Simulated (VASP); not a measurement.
**MoS2: single point with LDA**

The system is MoS2, a sheet with vacuum.

```
CELL_PARAMETERS angstrom
3.12007 0.00000 0.00000
-1.56004 2.70206 0.00000
0.00000 0.00000 30.04000
ATOMIC_POSITIONS crystal
S 0.66667 0.33333 0.23326
S 0.66667 0.33333 0.33665
Mo 0.33333 0.66667 0.28495
```

- Program: VASP 6.6.1
- Task: single point
- Functional: LDA
- Potentials or basis: VASP PAW LDA potentials, release 64 (S, Mo_sv)
- Cutoff: 400 eV
- k mesh: 12 × 12 × 1
- Occupations: gaussian, width 0.03 eV
- Spin: no spin polarisation
- Dipole correction: yes
- Further INCAR settings: ALGO = Normal; EDIFF = 1e-06; NBANDS = 20; NELMDL = -8

The largest force is 0.014 eV/Å and the band gap on the k mesh is 1.87 eV.

Forces in eV/Å, atoms in the order of the input:
```
S    0.000  0.000 -0.014
S    0.000  0.000  0.014
Mo   0.000  0.000  0.000
```

Levels at points of the mesh, in eV from the valence-band top:
```tsv
k point	band 10	band 11	band 12	band 13	band 14	band 15	band 16	band 17
(0.00, 0.00, 0.00)	-1.89	-1.45	-1.45	-0.11	2.96	2.96	3.25	3.25
(0.50, 0.00, 0.00)	-3.23	-1.92	-0.83	-0.63	2.48	2.98	3.99	4.58
```

It took 2.1 min on 1 thread of Intel(R) Xeon(R) Processor (Emerald Rapids) (shared host), peak memory 0.24 GiB.
